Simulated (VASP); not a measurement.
Input of a VASP 6.6.1 run:

File INCAR:

```
SYSTEM = CdSe
PREC     = Accurate       ! precision mode
ENCUT    = 500            ! plane-wave cutoff, eV
EDIFF    = 1E-6           ! SCF threshold, eV
ISMEAR   = 0              ! smearing method
SIGMA    = 0.02           ! smearing width, eV
LREAL    = .False.        ! projectors in reciprocal space
LASPH    = .True.         ! aspherical terms in the spheres
NELM     = 120            ! most SCF steps
ALGO     = Normal         ! electronic algorithm
ISIF     = 2              ! what is computed and relaxed
LWAVE    = .False.        ! write WAVECAR
LCHARG   = .False.        ! write CHGCAR
GGA      = PE             ! functional
NBANDS   = 16             ! bands
GGA_COMPAT= .False.
```

The input KPOINTS:

```
Automatic mesh
0
Gamma
  8 8 8
  0 0 0
```

POSCAR

```
CdSe
1.0
    0.0000000000      3.0702711986      3.0702711986
    3.0702711986      0.0000000000      3.0702711986
    3.0702711986      3.0702711986      0.0000000000
Cd Se
1 1
Direct
    0.0000000000      0.0000000000      0.0000000000
    0.7500000000      0.7500000000      0.7500000000
```

Potentials or basis: VASP PAW PBE potentials, release 64 (Cd, Se).

Launch:

```console
$ cat potpaw_PBE.64/Cd/POTCAR potpaw_PBE.64/Se/POTCAR > POTCAR
$ mpirun -np 1 vasp_std > vasp.out
```

(1) What does it give for the pressure?

(2) What does it give for the band gap on the k mesh?

Answers

(1) 1.6 GPa.

(2) 0.55 eV.

Caveat: semilocal functionals underestimate gaps, and a narrow one can read as zero.

Timing: the PBE single point behind this (2 atoms in its input) took 15 s (wall time) on one MPI rank of Intel Xeon (Emerald Rapids). The host was shared with other jobs, which can slow a run.
